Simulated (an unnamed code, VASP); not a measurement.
Y: VASP beside the unnamed code

File INCAR:

```
SYSTEM = Y
PREC = Accurate
ENCUT = 520
EDIFF = 1E-7
ISMEAR = -1
SIGMA = 0.1
LREAL = .FALSE.
LASPH = .TRUE.
NELM = 60
ALGO = Normal
ISIF = 2
LWAVE = .FALSE.
LCHARG = .FALSE.
GGA = B5
ALDAX = 1.0
AGGAX = 1.0
AGGAC = 1.0
ALDAC = 0.0
NBANDS = 24
```

Contents of KPOINTS:

```
regular mesh
0
G
  7 7 10
  0 0 0
```

The input POSCAR:

```
Y
1.0
    5.8481656415      0.0000000000      0.0000000000
   -2.9240828207      5.0646600111      0.0000000000
    0.0000000000      0.0000000000      3.6553772507
Y
3
Direct
    1.0000000000      0.0000000000      0.0000000000
    0.3333333333      0.6666666667      0.5000000000
    0.6666666667      0.3333333333      0.5000000000
```

Input for the unnamed code:

```yaml
crystal:
  lattice:
    - [5.8481656415, 0.0, 0.0]
    - [-2.9240828207, 5.0646600111, 0.0]
    - [0.0, 0.0, 3.6553772507]
  atoms:
    - { symbol: "Y", position: [1.0, 0.0, 0.0] }
    - { symbol: "Y", position: [0.3333333333, 0.6666666667, 0.5] }
    - { symbol: "Y", position: [0.6666666667, 0.3333333333, 0.5] }
hamiltonian:
  xc: blyp
  pseudopotentials:
    kind: paw
    paw:
      "Y": "pseudopotentials/Y.paw"
basis:
  ecutwfc: 420
  fft_grid_basis: typed
kpoints:
  mp_grid: { grid: [7, 7, 10], shift: [0, 0, 0] }
magnetization:
  spin_polarized: false
scf:
  occupations: { method: fermi_dirac, width: 0.1 }
  lower_state_search: "off"
output:
  stress: true
```

Alike in both runs: task single point; functional BLYP; k mesh 7 × 7 × 10; occupations fermi-dirac, width 0.1 eV; no spin polarisation.

|  | VASP | unnamed code |
| --- | --- | --- |
| version | VASP 6.6.1 | unnamed code |
| potentials or method | VASP PAW PBE potentials, release 64 (Y_sv) | plane waves (420 eV) with PAW, scalar-relativistic |
| plane-wave cutoff (eV) | 520 | 420 |
| valence electrons in the cell | 33 | 33 |

```tsv
	VASP	unnamed code	unnamed code less VASP
pressure (GPa)	-2.6	-2.5	+0.03
traceless stress, the component that is largest in VASP (GPa)	0.12	0.12	0.000
```

VASP's potentials were made for PBE, not for BLYP. The functional is the same, so the differences come from potentials, cutoffs and numerics.

Time and hardware:

- unnamed code: 1.6 s of wall time on 2 threads of an Intel Xeon 6975P-C (Granite Rapids).

Each run was timed once on a host shared with other jobs, which can slow it. A time includes anything else that the run computed. The unnamed code was a development build.
